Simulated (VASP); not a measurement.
# CsPbBr3 (P4/mmm) in VASP: notebook

CsPbBr3 is run at these levels: PBE; tasks: single point.

Program: VASP 6.6.1. These are calculated values, not measurements. Logs are shortened: lines on timing, memory, paths and dates and some standing lists are left out, and cuts for length are marked.

### 1 The cell of the first run

The structure is tetragonal, space group P4/mmm (No. 123). Conventional cell: a = 5.577 Å, b = 5.577 Å, c = 5.870 Å, α = 90.00°, β = 90.00°, γ = 90.00°. Cs (site symmetry 4/mmm) has 12 Br at 3.94 to 4.05 Å and 8 Pb at 4.92 Å within 5.2 Å. Within 3.7 Å of Pb (site symmetry 4/mmm) lie 6 Br at 2.79 to 2.94 Å. Br (site symmetry mmm) has 2 Pb at 2.79 Å within 3.7 Å. Br (site symmetry 4/mmm) has 2 Pb at 2.94 Å and 4 Cs at 3.94 Å and 8 Br at 4.05 Å within 4.1 Å.

### 2 Single point, PBE (strain -0.050 along x and y, +0.000 along z)

INCAR

```
SYSTEM = CsPbBr3
PREC = Accurate
ENCUT = 520
EDIFF = 1E-6
ISMEAR = 0
SIGMA = 0.05
LREAL = .False.
LASPH = .True.
NELM = 100
ALGO = Normal
ISIF = 2
LWAVE = .False.
LCHARG = .False.
GGA = PE
NBANDS = 30
```

KPOINTS

```
Automatic mesh
0
Gamma
  6 6 6
  0 0 0
```

POSCAR

```
CsPbBr3
1.0
    5.5765000000      0.0000000000      0.0000000000
    0.0000000000      5.5765000000      0.0000000000
    0.0000000000      0.0000000000      5.8700000000
Cs Pb Br
1 1 3
Direct
    0.0000000000      0.0000000000      0.0000000000
    0.5000000000      0.5000000000      0.5000000000
    0.0000000000      0.5000000000      0.5000000000
    0.5000000000      0.0000000000      0.5000000000
    0.5000000000      0.5000000000      0.0000000000
```

Potentials or basis: VASP PAW PBE potentials, release 64 (Cs_sv, Pb_d, Br).

Command:

```sh
$ cat potpaw_PBE.64/Cs_sv/POTCAR potpaw_PBE.64/Pb_d/POTCAR potpaw_PBE.64/Br/POTCAR > POTCAR
$ mpirun -np 1 vasp_std > vasp.out
```

OUTCAR:

```text
SYSTEM = CsPbBr3
   PREC = Accurate
   ENCUT = 520
   EDIFF = 1E-6
   ISMEAR = 0
   LREAL = .False.
   LASPH = .True.
   NELM = 100
   ISIF = 2
   GGA = PE

 ion  position               nearest neighbor table
   1  0.000  0.000  0.000-
   2  0.500  0.500  0.500-   3 2.79   4 2.79   4 2.79   3 2.79   5 2.94   5 2.94
   3  0.000  0.500  0.500-   2 2.79   2 2.79
   4  0.500  0.000  0.500-   2 2.79   2 2.79
   5  0.500  0.500  0.000-   2 2.94   2 2.94

  LATTYP: Found a simple tetragonal cell.
 ALAT       =     5.5765000000
 C/A-ratio  =     1.0526315789

  Lattice vectors:

 A1 = (   5.5765000000,   0.0000000000,   0.0000000000)
 A2 = (   0.0000000000,   5.5765000000,   0.0000000000)
 A3 = (   0.0000000000,   0.0000000000,   5.8700000000)

Analysis of symmetry for initial positions (statically):
=====================================================================
 Subroutine PRICEL returns:
 Original cell was already a primitive cell.

 Routine SETGRP: Setting up the symmetry group for a
 simple tetragonal supercell.

 Subroutine GETGRP returns: Found 16 space group operations
 (whereof 16 operations were pure point group operations)
 out of a pool of 16 trial point group operations.

The static configuration has the point symmetry D_4h.

Analysis of symmetry for dynamics (positions and initial velocities):
=====================================================================
 Subroutine PRICEL returns:
 Original cell was already a primitive cell.

 Routine SETGRP: Setting up the symmetry group for a
 simple tetragonal supercell.

 Subroutine GETGRP returns: Found 16 space group operations
 (whereof 16 operations were pure point group operations)
 out of a pool of 16 trial point group operations.

The dynamic configuration has the point symmetry D_4h.

 Subroutine INISYM returns: Found 16 space group operations
 (whereof 16 operations are pure point group operations),
 and found     1 'primitive' translations

----------------------------------------------------------------------------------------

                                     Primitive cell

  volume of cell :     182.5415

  direct lattice vectors                    reciprocal lattice vectors
     5.576500000  0.000000000  0.000000000     0.179323949  0.000000000  0.000000000
     0.000000000  5.576500000  0.000000000     0.000000000  0.179323949  0.000000000
     0.000000000  0.000000000  5.870000000     0.000000000  0.000000000  0.170357751

  length of vectors
     5.576500000  5.576500000  5.870000000     0.179323949  0.179323949  0.170357751

  position of ions in fractional coordinates (direct lattice)
     0.000000000  0.000000000  0.000000000
     0.500000000  0.500000000  0.500000000
     0.000000000  0.500000000  0.500000000
     0.500000000  0.000000000  0.500000000
     0.500000000  0.500000000  0.000000000

  ion indices of the primitive-cell ions
   primitive index   ion index
                 1           1
                 2           2
                 3           3
                 4           4
                 5           5

----------------------------------------------------------------------------------------

 KPOINTS: Automatic mesh

Automatic generation of k-mesh.
 Grid dimensions read from file:
 generate k-points for:    6    6    6

 Generating k-lattice:

  Cartesian coordinates                     Fractional coordinates (reciprocal lattice)
     0.029887325  0.000000000  0.000000000     0.166666667  0.000000000  0.000000000
     0.000000000  0.029887325  0.000000000     0.000000000  0.166666667  0.000000000
     0.000000000  0.000000000  0.028392959     0.000000000  0.000000000  0.166666667

  Length of vectors
     0.029887325  0.029887325  0.028392959

  Shift w.r.t. Gamma in fractional coordinates (k-lattice)
     0.000000000  0.000000000  0.000000000

 Subroutine IBZKPT returns following result:
 ===========================================

 Found     40 irreducible k-points:

 Following reciprocal coordinates:
            Coordinates               Weight
  0.000000  0.000000  0.000000      1.000000
  0.166667  0.000000  0.000000      4.000000
  0.333333  0.000000  0.000000      4.000000
  0.500000  0.000000  0.000000      2.000000
  0.166667  0.166667  0.000000      4.000000
  0.333333  0.166667  0.000000      8.000000
[... 16 lines left out ...]
  0.333333  0.000000  0.333333      8.000000
  0.500000  0.000000  0.333333      4.000000
 [... further k-points ...]
   k-points           NKPTS =     40   k-points in BZ     NKDIM =     40   number of bands    NBANDS=     30
   number of dos      NEDOS =    301   number of ions     NIONS =      5
   total plane-waves  NPLWV =  84672
   dimension x,y,z NGX =    42 NGY =   42 NGZ =   48
   dimension x,y,z NGXF=    84 NGYF=   84 NGZF=   96
   ions per type =               1   1   3
   NGX,Y,Z   is equivalent  to a cutoff of  12.52, 12.52, 13.59 a.u.
   NGXF,Y,Z  is equivalent  to a cutoff of  25.04, 25.04, 27.19 a.u.
 SYSTEM =  CsPbBr3
   PREC   = accura    normal or accurate (medium, high low for compatibility)
   ISTART =      0    job   : 0-new  1-cont  2-samecut
   ICHARG =      2    charge: 1-file 2-atom 10-const
   ISPIN  =      1    spin polarized calculation?
   LNONCOLLINEAR =      F non collinear calculations
   LSORBIT =      F    spin-orbit coupling
   LASPH  =      T    aspherical Exc in radial PAW
   ENCUT  =  520.0 eV  38.22 Ry    6.18 a.u.  10.37 10.37 10.91*2*pi/ulx,y,z
   NELM   =    100;   NELMIN=  2; NELMDL= -5     # of ELM steps
   EDIFF  = 0.1E-05   stopping-criterion for ELM
   LREAL  =      F    real-space projection
   EDIFFG = 0.1E-04   stopping-criterion for IOM
   NSW    =      0    number of steps for IOM
   IBRION =     -1    ionic relax: 0-MD 1-quasi-New 2-CG
   NFREE  =      0    steps in history (QN), initial steepest desc. (CG)
   ISIF   =      2    stress and relaxation
   ISYM   =      2    0-nonsym 1-usesym 2-fastsym
   POTIM  = 0.5000    time-step for ionic-motion
   TEBEG  =    0.0;   TEEND  =   0.0 temperature during run
   PSTRESS=    0.0 pullay stress
   NELECT =      44.0000    total number of electrons
   NUPDOWN=      -1.0000    fix difference up-down
   EMIN   =  10.00;   EMAX   =-10.00  energy-range for DOS
   EFERMI =   0.00;   METHOD = LEGACY
   ISMEAR =     0;   SIGMA  =   0.05  broadening in eV -4-tet -1-fermi 0-gaus
   EFERMI_NEDOS =   21; number of points for ismear=-14 and -15
   IALGO  =     38    algorithm
   IMIX   =      4    mixing-type and parameters
     AMIX     =   0.40;   BMIX     =  1.00
     AMIX_MAG =   1.60;   BMIX_MAG =  1.00
  volume/ion in A,a.u.               =      36.51       246.37
  Fermi-wavevector in a.u.,A,eV,Ry     =   1.018838  1.925325 14.123273  1.038031
  Thomas-Fermi vector in A             =   2.152318
   LORBIT       =      0    0 simple, 1 ext, 2 COOP (PROOUT), +10 PAW based schemes
   GGA     = PE    functional components
   LHFCALC =     F    Hartree Fock is set to
   AEXX    =    0.0000 exact exchange contribution
   IVDW    =     0    specifies the selected vdW correction
   LEPSILON=     F    determine dielectric tensor
   LRPA    =     F    only Hartree local field effects (RPA)
 non-spin polarized calculation
 Gauss-broadening in eV      SIGMA  =   0.05
  energy-cutoff  :      520.00
  volume of cell :      182.54
 maximum number of plane-waves:      4964
 NGX is ok and might be reduce to    42

 number of electron      43.9999996 magnetization

 Free energy of the ion-electron system (eV)
  ---------------------------------------------------
  ext. energy  EPLUGINS =         0.00000000
  ---------------------------------------------------
  free energy    TOTEN  =       -15.40309519 eV

  energy without entropy =      -15.40309519  energy(sigma->0) =      -15.40309519

 E-fermi :   2.9790     XC(G=0):  -8.0787

 val. band max:        2.6973174066   @ k =   0.5000   0.5000   0.5000
 cond. band min:       3.4224166856   @ k =   0.5000   0.5000   0.5000
 fundamental gap:      0.7250992791
 Fermi energy:         2.9790086037

 k-point     1 :       0.0000    0.0000    0.0000
  band No.  band energies     occupation
      1     -19.4141      2.00000
      2     -14.8750      2.00000
      3     -14.7764      2.00000
      4     -14.5194      2.00000
      5     -14.5194      2.00000
      6     -14.5103      2.00000
[... 22 lines left out ...]
     29       8.2205      0.00000
     30       9.2089      0.00000

 k-point     2 :       0.1667    0.0000    0.0000
  band No.  band energies     occupation
      1     -19.4134      2.00000
      2     -14.8536      2.00000
      3     -14.7614      2.00000
      4     -14.5200      2.00000
      5     -14.5194      2.00000
      6     -14.5109      2.00000
[... 22 lines left out ...]
     29       8.1016      0.00000
     30       8.1466      0.00000

 k-point     3 :       0.3333    0.0000    0.0000
  band No.  band energies     occupation
      1     -19.4121      2.00000
      2     -14.8296      2.00000
      3     -14.7095      2.00000
      4     -14.5213      2.00000
      5     -14.5194      2.00000
      6     -14.5122      2.00000
[... 22 lines left out ...]
     29       7.6883      0.00000
     30       8.1604      0.00000

 k-point     4 :       0.5000    0.0000    0.0000
  band No.  band energies     occupation
      1     -19.4115      2.00000
      2     -14.8239      2.00000
      3     -14.6754      2.00000
      4     -14.5220      2.00000
      5     -14.5194      2.00000
      6     -14.5128      2.00000
[... 22 lines left out ...]
     29       8.0067      0.00000
     30       8.2304      0.00000

 k-point     5 :       0.1667    0.1667    0.0000
  band No.  band energies     occupation
      1     -19.4128      2.00000
      2     -14.8243      2.00000
      3     -14.7535      2.00000
      4     -14.5200      2.00000
      5     -14.5200      2.00000
      6     -14.5115      2.00000
[... 22 lines left out ...]
     29       7.8650      0.00000
     30       7.9341      0.00000
[... 526 lines left out ...]
     29       7.5108      0.00000
     30       8.6734      0.00000

 k-point    22 :       0.1667    0.0000    0.3333
  band No.  band energies     occupation
      1     -19.4124      2.00000
      2     -14.8527      2.00000
      3     -14.7166      2.00000
      4     -14.5209      2.00000
      5     -14.5203      2.00000
      6     -14.5109      2.00000
[... 22 lines left out ...]
     29       7.5725      0.00000
     30       8.2744      0.00000

 k-point    23 :       0.3333    0.0000    0.3333
  band No.  band energies     occupation
      1     -19.4112      2.00000
      2     -14.8229      2.00000
      3     -14.6645      2.00000
      4     -14.5221      2.00000
      5     -14.5202      2.00000
      6     -14.5122      2.00000
[... 22 lines left out ...]
     29       7.8816      0.00000
     30       8.0658      0.00000

 k-point    24 :       0.5000    0.0000    0.3333
  band No.  band energies     occupation
      1     -19.4106      2.00000
      2     -14.8141      2.00000
      3     -14.6298      2.00000
      4     -14.5228      2.00000
      5     -14.5202      2.00000
      6     -14.5128      2.00000
[... 22 lines left out ...]
     29       7.9685      0.00000
     30       8.3925      0.00000

 [... further k-points ...]

------------------------ aborting loop because EDIFF is reached ----------------------------------------

  FORCE on cell =-STRESS in cart. coord.  units (eV):
  Direction    XX          YY          ZZ          XY          YZ          ZX
  --------------------------------------------------------------------------------------
  -------------------------------------------------------------------------------------
  Total        6.8989030      6.8989030      2.8407871      0.0000000      0.0000000      0.0000000
  in kB       60.5520861     60.5520861     24.9337588      0.0000000      0.0000000      0.0000000
  external PRESSURE =      48.6793103 kB  Pullay stress =       0.0000000 kB

 VOLUME and BASIS-vectors are now :
 -----------------------------------------------------------------------------
  energy-cutoff  :      520.00
  volume of cell :      182.54
      direct lattice vectors                 reciprocal lattice vectors
     5.576500000  0.000000000  0.000000000     0.179323949  0.000000000  0.000000000
     0.000000000  5.576500000  0.000000000     0.000000000  0.179323949  0.000000000
     0.000000000  0.000000000  5.870000000     0.000000000  0.000000000  0.170357751

 POSITION                                       TOTAL-FORCE (eV/Angst)
 -----------------------------------------------------------------------------------
      0.00000      0.00000      0.00000         0.000000      0.000000      0.000000
      2.78825      2.78825      2.93500         0.000000      0.000000      0.000000
      0.00000      2.78825      2.93500         0.000000      0.000000      0.000000
      2.78825      0.00000      2.93500         0.000000      0.000000      0.000000
      2.78825      2.78825      0.00000         0.000000      0.000000      0.000000
 -----------------------------------------------------------------------------------
    total drift:                                0.000000     -0.000000     -0.000000

  FREE ENERGIE OF THE ION-ELECTRON SYSTEM (eV)
  ---------------------------------------------------
  free  energy   TOTEN  =       -15.4030951913 eV

  energy  without entropy=      -15.4030951913  energy(sigma->0) =      -15.40309519
```

It took 89 s on 1 thread of Intel Xeon 6975P-C (Granite Rapids), shared host; peak memory 0.4 GiB.

Results:

```
Free energy            : -15.4031 eV
Pressure               : 4.9 GPa
Band gap on the k mesh : 0.73 eV
```

Stress tensor (GPa, compression positive):
```
6.06 0.00 0.00
0.00 6.06 0.00
0.00 0.00 2.49
```

Levels at points of the mesh, in eV from the valence-band top:
| k point | band 19 | band 20 | band 21 | band 22 | band 23 | band 24 | band 25 | band 26 |
| --- | --- | --- | --- | --- | --- | --- | --- | --- |
| (0.00, 0.00, 0.00) | -3.03 | -2.88 | -2.88 | -2.86 | 2.37 | 3.18 | 3.32 | 3.99 |
| (0.50, 0.00, 0.00) | -3.23 | -3.04 | -3.03 | -1.72 | 2.33 | 3.97 | 4.54 | 4.56 |
| (0.50, 0.50, 0.00) | -3.25 | -2.99 | -2.42 | -0.67 | 1.69 | 1.69 | 4.03 | 4.57 |
| (0.00, 0.00, 0.50) | -3.12 | -3.03 | -3.03 | -2.18 | 2.13 | 3.78 | 4.22 | 4.46 |
| (0.50, 0.00, 0.50) | -3.25 | -3.04 | -2.52 | -1.04 | 1.47 | 1.87 | 4.52 | 4.90 |
| (0.50, 0.50, 0.50) | -2.49 | -2.49 | -2.41 | 0.00 | 0.73 | 1.14 | 1.14 | 3.83 |

Caveat: the cell differs from its parent crystal (strain -0.050 along x and y, +0.000 along z); the cell stands under pressure; spin-orbit coupling is left out, which moves the levels of the heavy elements. A k mesh can miss the band edges.

### 3 Single point, PBE (strain -0.025 along x and y, +0.025 along z)

INCAR

```
PREC = Accurate
ENCUT = 520
EDIFF = 1E-6
ISMEAR = 0
SIGMA = 0.05
LREAL = False
LASPH = True
NELM = 60
ALGO = Normal
ISIF = 2
LWAVE = False
LCHARG = False
GGA = PE
NBANDS = 30
```

KPOINTS

```
Automatic mesh
0
Gamma
  6 6 6
```

POSCAR: that of step 2 with these lines changed.

```diff
@@ -2,5 +2,5 @@
 1.0
-    5.5765000000      0.0000000000      0.0000000000
-    0.0000000000      5.5765000000      0.0000000000
-    0.0000000000      0.0000000000      5.8700000000
+    5.7232500000      0.0000000000      0.0000000000
+    0.0000000000      5.7232500000      0.0000000000
+    0.0000000000      0.0000000000      6.0167500000
 Cs Pb Br
```

Potentials or basis: VASP PAW PBE potentials, release 64 (Cs_sv, Pb_d, Br).

Command:

```sh
$ cat potpaw_PBE.64/Cs_sv/POTCAR potpaw_PBE.64/Pb_d/POTCAR potpaw_PBE.64/Br/POTCAR > POTCAR
$ mpirun -np 1 vasp_std > vasp.out
```

Wall time 2 min (1 thread of Intel Xeon 6975P-C (Granite Rapids), shared host); peak memory 0.47 GiB.

It converged, with:

```yaml
Free_energy: -15.7248 eV
Pressure: 2.3 GPa
Band_gap_on_the_k_mesh: 1.15 eV
```

Stress tensor (GPa, compression positive):
```
3.13 0.00 0.00
0.00 3.13 0.00
0.00 0.00 0.60
```

Levels at points of the mesh, in eV from the valence-band top:
| k point | band 19 | band 20 | band 21 | band 22 | band 23 | band 24 | band 25 | band 26 |
| --- | --- | --- | --- | --- | --- | --- | --- | --- |
| (0.00, 0.00, 0.00) | -2.40 | -2.29 | -2.29 | -2.28 | 2.81 | 3.79 | 3.92 | 4.57 |
| (0.50, 0.00, 0.00) | -2.56 | -2.41 | -2.40 | -1.45 | 2.55 | 4.33 | 4.75 | 4.92 |
| (0.50, 0.50, 0.00) | -2.60 | -2.49 | -1.88 | -0.57 | 1.98 | 1.98 | 4.23 | 4.99 |
| (0.00, 0.00, 0.50) | -2.48 | -2.41 | -2.41 | -1.80 | 2.38 | 4.16 | 4.72 | 4.85 |
| (0.50, 0.00, 0.50) | -2.58 | -2.50 | -1.95 | -0.87 | 1.80 | 2.14 | 4.96 | 5.08 |
| (0.50, 0.50, 0.50) | -1.93 | -1.93 | -1.87 | 0.00 | 1.15 | 1.51 | 1.51 | 4.29 |

Caveat: the cell differs from its parent crystal (strain -0.025 along x and y, +0.025 along z); spin-orbit coupling is left out, which moves the levels of the heavy elements. A k mesh can miss the band edges.

### 4 Single point, PBE (strain +0.050 along x and y, -0.050 along z)

INCAR

```
  PREC = Accurate
  ENCUT = 520
  EDIFF = 1E-6
  ISMEAR = 0
  SIGMA = 0.05
  LREAL = F
  LASPH = T
  NELM = 100
  ALGO = Normal
  ISIF = 2
  LWAVE = F
  LCHARG = F
  GGA = PE
  NBANDS = 30
```

KPOINTS is that of step 3.

POSCAR: that of step 3 with these lines changed.

```diff
@@ -2,5 +2,5 @@
 1.0
-    5.7232500000      0.0000000000      0.0000000000
-    0.0000000000      5.7232500000      0.0000000000
-    0.0000000000      0.0000000000      6.0167500000
+    6.1635000000      0.0000000000      0.0000000000
+    0.0000000000      6.1635000000      0.0000000000
+    0.0000000000      0.0000000000      5.5765000000
 Cs Pb Br
```

Command:

```sh
$ cat potpaw_PBE.64/Cs_sv/POTCAR potpaw_PBE.64/Pb_d/POTCAR potpaw_PBE.64/Br/POTCAR > POTCAR
$ mpirun -np 1 vasp_std > vasp.out
```

Run time: 2 min. Hardware: 1 thread of Intel Xeon 6975P-C (Granite Rapids), shared host; peak memory 0.44 GiB.

The run converged. Its results:

* Free energy: -15.6936 eV
* Pressure: 0.9 GPa
* Band gap on the k mesh: 1.35 eV

Stress tensor (GPa, compression positive):
```
-0.71  0.00  0.00
 0.00 -0.71  0.00
 0.00  0.00  4.07
```

Levels at points of the mesh, in eV from the valence-band top:
```csv
k point,band 18,band 19,band 20,band 21,band 22,band 23,band 24,band 25,band 26,band 27
"(0.00, 0.00, 0.00)",-2.08,-1.91,-1.90,-1.90,-1.89,3.03,4.12,4.33,4.74,5.11
"(0.50, 0.00, 0.00)",-2.09,-2.05,-2.02,-1.96,-1.59,2.47,4.31,4.78,4.99,5.03
"(0.50, 0.50, 0.00)",-2.14,-2.08,-2.08,-1.64,-1.11,2.12,2.12,5.19,5.39,5.51
"(0.00, 0.00, 0.50)",-2.39,-2.10,-2.00,-2.00,-0.95,2.81,4.52,4.52,4.70,5.14
"(0.50, 0.00, 0.50)",-2.18,-2.17,-2.16,-1.59,-0.47,1.76,2.46,4.20,5.16,5.50
"(0.50, 0.50, 0.50)",-2.13,-1.62,-1.57,-1.57,0.00,1.35,1.35,2.05,4.52,5.09
```

Caveat: the cell differs from its parent crystal (strain +0.050 along x and y, -0.050 along z); spin-orbit coupling is left out, which moves the levels of the heavy elements.

### 5 The runs side by side

```csv
cell,gap on the mesh (eV),pressure (GPa)
"a = 5.577, b = 5.577, c = 5.870 Å, 5 atoms",0.73,4.9
"a = 5.723, b = 5.723, c = 6.017 Å, 5 atoms",1.15,2.3
"a = 6.163, b = 6.163, c = 5.577 Å, 5 atoms",1.35,0.9
```

Alike in all rows: task single point; level PBE; potentials or basis VASP PAW PBE potentials, release 64 (Cs_sv, Pb_d, Br); no spin polarisation; k mesh 6 × 6 × 6; cutoff (eV) 520; smearing gaussian 0.05 eV.

Caveats: spin-orbit coupling is left out, which moves the levels of the heavy elements; the cell stands under pressure (at least some runs).

Total energies depend on the potentials used, so only differences within one code and one set of settings carry meaning.
